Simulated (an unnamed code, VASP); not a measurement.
**Two plane-wave programs on PbO**

File INCAR:

```
SYSTEM = PbO
PREC = Accurate ; ENCUT = 520
EDIFF = 1E-7 ; ISMEAR = 0
SIGMA = 0.05 ; LREAL = .False.
LASPH = .True. ; NELM = 60
ALGO = Normal ; ISIF = 2
LWAVE = .False. ; LCHARG = .True.
GGA = PE ; LELF = .True.
LVHAR = .True. ; NBANDS = 28
```

KPOINTS

```
Automatic mesh
0
Gamma
  8 8 6
  0 0 0
```

The input POSCAR:

```
PbO
1.0
    3.9942720000      0.0000000000      0.0000000000
    0.0000000000      3.9545280000      0.0000000000
    0.0000000000      0.0000000000      5.0220000000
Pb O
2 2
Direct
    0.0000000000      0.5000000000      0.2351000000
    0.5000000000      0.0000000000      0.7649000000
    0.0000000000      0.0000000000      0.0000000000
    0.5000000000      0.5000000000      0.0000000000
```

Input for the unnamed code:

```yaml
crystal:
  lattice:
    - [3.994272, 0.0, 0.0]
    - [0.0, 3.954528, 0.0]
    - [0.0, 0.0, 5.022]
  atoms:
    - { symbol: Pb, position: [0.0, 0.5, 0.2351] }
    - { symbol: Pb, position: [0.5, 0.0, 0.7649] }
    - { symbol: O, position: [0.0, 0.0, 0.0] }
    - { symbol: O, position: [0.5, 0.5, 0.0] }
basis:
  ecutwfc: 420
kpoints:
  mp_grid: { grid: [8, 8, 6] }
hamiltonian:
  xc: pbe
scf:
  occupations: { method: gaussian, width: 0.05 }
output:
  forces: true
  stress: true
  eigenvalues: true
```

Change from the starting cell: strain +0.0050 x Voigt [1, -1, 0, 0, 0, 0], atoms carried along.

Alike in both runs: task single point; functional PBE; k mesh 8 × 8 × 6; occupations gaussian, width 0.05 eV; no spin polarisation.

```csv
,VASP,unnamed code
version,VASP 6.6.1,unnamed code
potentials or method,"VASP PAW PBE potentials, release 64 (Pb_d, O)","scalar-relativistic, plane waves, PAW"
plane-wave cutoff (eV),520,420
valence electrons in the cell,40,40
```

```tsv
	VASP	unnamed code	unnamed code less VASP
gap on the k mesh at the Fermi level (eV)	1.24	1.23	-0.007
least direct gap on the mesh (eV)	2.32	2.32	+0.005
pressure (GPa)	5.0	4.9	-0.08
traceless stress, the component that is largest in VASP (GPa)	0.73	0.71	-0.020
rms of the force components (eV/Å)	0.206	0.189	-0.0178
```

Atom by atom the forces differ by 0.018 eV/Å (rms over components). The functional is the same, so the differences come from potentials, cutoffs and numerics.

Spin-orbit coupling is off throughout.

Cost of the runs:

|  | unnamed code | VASP |
| --- | --- | --- |
| wall time | 11 s | not given |
| run on | 1 thread | 1 core |
| processor | Arm Neoverse V1 | Intel Xeon 8259CL |
| launch command | `dft run input.yaml --threads 1 --pin off --max-ram 2560MiB --backend cpu --events-out ev --progress --plain --runs-dir out` | `mpirun -np 1 vasp_std > vasp.out` |

Each time is that of a single run on a shared host, so it is rough. A run may also have computed things that aren't shown. The unnamed code was a development build. These times show the scale of the cost.
